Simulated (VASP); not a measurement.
Write the native input for VASP 6.6.1 that does the following.

* Task: single point
* Functional: PBE
* Potentials or basis: VASP PAW PBE potentials, release 64 (B, As)
* Cutoff: 500 eV
* k mesh: 6 × 6 × 6
* Occupations: fermi-dirac, width 0.02 eV
* Spin: no spin polarisation
* Dipole correction: no
* Further INCAR settings: ALGO = Normal; EDIFF = 1e-06; NBANDS = 11

The structure of BAs lies in POSCAR:

```
BAs
1.0
    0.0000000000      2.3885000000      2.3885000000
    2.3885000000      0.0000000000      2.3885000000
    2.3885000000      2.3885000000      0.0000000000
B As
1 1
Direct
    0.0041867281     -0.0041867281     -0.0041867281
    0.2500000000      0.2500000000      0.2500000000
```

These files were run (other wordings do the same):

INCAR

```
PREC = Accurate
ENCUT = 500
EDIFF = 1E-6
ISMEAR = -1
SIGMA = 0.02
LREAL = F
LASPH = T
NELM = 120
ALGO = Normal
ISIF = 2
LWAVE = F
LCHARG = F
GGA = PE
NBANDS = 11
GGA_COMPAT = F
```

KPOINTS

```
Automatic mesh
0
Gamma
  6 6 6
```

Potentials or basis: VASP PAW PBE potentials, release 64 (B, As).

Run with:

```console
$ cat potpaw_PBE.64/B/POTCAR potpaw_PBE.64/As/POTCAR > POTCAR
$ mpirun -np 1 vasp_std > vasp.out
```

It gave:

The pressure is 3.5 GPa, the largest force is 0.338 eV/Å and the band gap on the k mesh is 1.13 eV, indirect (least direct gap 3.02 eV).

It took 6.7 s on 1 thread of Intel(R) Xeon(R) 6975P-C (Granite Rapids) (shared host), peak memory 0.16 GiB.
